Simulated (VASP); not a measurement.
Set up this calculation in VASP 6.6.1, as the native input.

* Task: single point
* Functional: PBE
* Potentials or basis: VASP PAW PBE potentials, release 64 (Gd, N)
* Cutoff: 600 eV
* k mesh: 7 × 7 × 7
* Occupations: gaussian, width 0.05 eV
* Spin: collinear spin
* Starting moments: [7.61, -0.15] μB
* Hubbard terms: Gd f U = 4.0 eV, J = 0.5 eV
* Dipole correction: no
* LDAUTYPE: 1
* Hund's J: 0.5
* Further INCAR settings: ALGO = Normal; EDIFF = 1e-06; NBANDS = 22

The structure of GdN lies in POSCAR:

```
GdN
1.0
    0.0000000000      2.4994985700      2.4994985700
    2.4994985700      0.0000000000      2.4994985700
    2.4994985700      2.4994985700      0.0000000000
Gd N
1 1
Direct
    0.5000000000      0.5000000000      0.5000000000
    0.0000000000      0.0000000000      0.0000000000
```

These files were run (other wordings do the same):

INCAR

```
PREC = Accurate
ENCUT = 600
EDIFF = 1E-6
ISMEAR = 0
SIGMA = 0.05
LREAL = False
LASPH = True
NELM = 200
ALGO = Normal
ISIF = 2
LWAVE = False
LCHARG = False
ISPIN = 2
MAGMOM = 7.61 -0.15
LORBIT = 11
LMAXMIX = 6
LDAU = True
LDAUTYPE = 1
LDAUL = 3 -1
LDAUU = 4 0
LDAUJ = 0.5 0
LDAUPRINT = 1
GGA = PE
NBANDS = 22
GGA_COMPAT = False
```

KPOINTS

```
regular mesh
0
Gamma
  7 7 7
```

Potentials or basis: VASP PAW PBE potentials, release 64 (Gd, N).

Launch:

```bash
$ cat potpaw_PBE.64/Gd/POTCAR potpaw_PBE.64/N/POTCAR > POTCAR
$ mpirun -np 1 vasp_std > vasp.out
```

Results of the run:

```json
{
  "Pressure": "-0.2 GPa",
  "Band gap on the k mesh": "zero (filled and empty bands overlap)",
  "Net moment": "7.00 μB per cell",
  "Site moments": "Gd +6.86; N -0.11 μB",
  "Valence electrons inside the program's atomic spheres": "Gd 15.21; N 3.62"
}
```

Caveat: spin-orbit coupling is left out, which moves the levels of the heavy elements; a cell with one magnetic atom can't hold antiferromagnetic order, which such compounds often take.

Wall time 37 s on 1 thread of Intel Xeon 8481C (shared host), peak memory 0.2 GiB.
